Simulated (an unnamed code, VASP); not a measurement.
## GaN in VASP and in the unnamed code

```
Ga N
1.0
    -0.05566    2.24895    2.24895
     2.24895   -0.05566    2.24895
     2.19329    2.19329    0.00000
Ga N
1 1
Cartesian
  0.0000 0.0000 -0.0162
  1.0966 1.0966 1.1407
```

Change from the starting cell: shear_xy strain -5.0%.

Alike in both runs: task single point; functional HSE06; k mesh 6 × 6 × 6; no spin polarisation.

|  | VASP | unnamed code |
| --- | --- | --- |
| version | VASP 6.6.1 | unnamed code |
| potentials or method | VASP PAW PBE potentials, release 64 (Ga_d, N) | plane waves, PAW |
| plane-wave cutoff (eV) | 520 | 420 |
| occupations | gaussian, width 0.01 eV | fixed |
| valence electrons in the cell | 18 | 18 |

The unnamed code gave:

- gap on the k mesh at the Fermi level (eV): 2.79
- pressure (GPa): 0.1
- traceless stress, the component that is largest in VASP (GPa): 8.11
- rms of the force components (eV/Å): 0.001

Task: What did VASP give for the same quantities?

Result: gap on the k mesh at the Fermi level (eV): 2.81; pressure (GPa): 0.1; traceless stress, the component that is largest in VASP (GPa): 8.14; rms of the force components (eV/Å): 0.005.

Atom by atom the forces differ by 0.004 eV/Å (rms over components). The unnamed code's warnings: stress exchange threshold loose, stress scf threshold loose.

How long it took:

|  | VASP | unnamed code |
| --- | --- | --- |
| wall time | not given | 26 s |
| run on | 1 core | 4 threads |
| processor | Intel Xeon Platinum 8259CL (Skylake/Cascade Lake) | not recorded |
| launch command | `mpirun -np 1 vasp_std > vasp.out` | `dft run input.yaml --threads 4 --pin off --max-ram 3686MiB --backend cpu --events-out ev --progress --plain --runs-dir out` |

Each time is that of a single run on a host shared with other jobs, which can slow it. A time includes anything else that the run computed. The unnamed code was a development build. These times show the scale of the cost.
